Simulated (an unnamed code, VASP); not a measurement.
**TiO: VASP beside the unnamed code**

```xyz
2
Lattice="0.0000 2.4693 2.4693 2.4693 0.0000 2.4693 2.4693 2.4693 0.0000" Properties=species:S:1:pos:R:3 pbc="T T T"
Ti    0.0000    0.0000    0.0000
O     1.2346    1.2346    1.2346
```

Alike in both runs: task single point; functional PBE-based screened hybrid with a share of 0.25 of exact exchange and HFSCREEN = 0.3; k mesh 5 × 5 × 5; occupations fermi-dirac, width 0.05 eV; no spin polarisation.

|  | VASP | unnamed code |
| --- | --- | --- |
| version | VASP 6.6.1 | unnamed code |
| potentials or method | VASP PAW PBE potentials, release 64 (Ti_sv, O) | unnamed-code PAW |
| plane-wave cutoff (eV) | 520 | 420 |
| valence electrons in the cell | 18 | 18 |

```tsv
	VASP	unnamed code	unnamed code less VASP
gap on the k mesh at the Fermi level (eV)	none	none	-
pressure (GPa)	-25.8	-26.1	-0.30
```

VASP's potentials were made for PBE, not for PBE-based screened hybrid. A gap of «none» marks a metal or a gap that the smearing closes. With one functional, cell and mesh, what is left measures potentials, basis and numerics.

The k mesh is coarse, so the values compare programs but aren't converged.

Run times:

- unnamed code: 12 s of wall time on 1 NVIDIA H100 GPU, with 2 threads of an AMD EPYC 7R13 (Zen 3).

Each run was timed once on a shared host, so it is rough. A run may also have computed things that aren't shown. The unnamed code was a development build. These times show the scale of the cost.
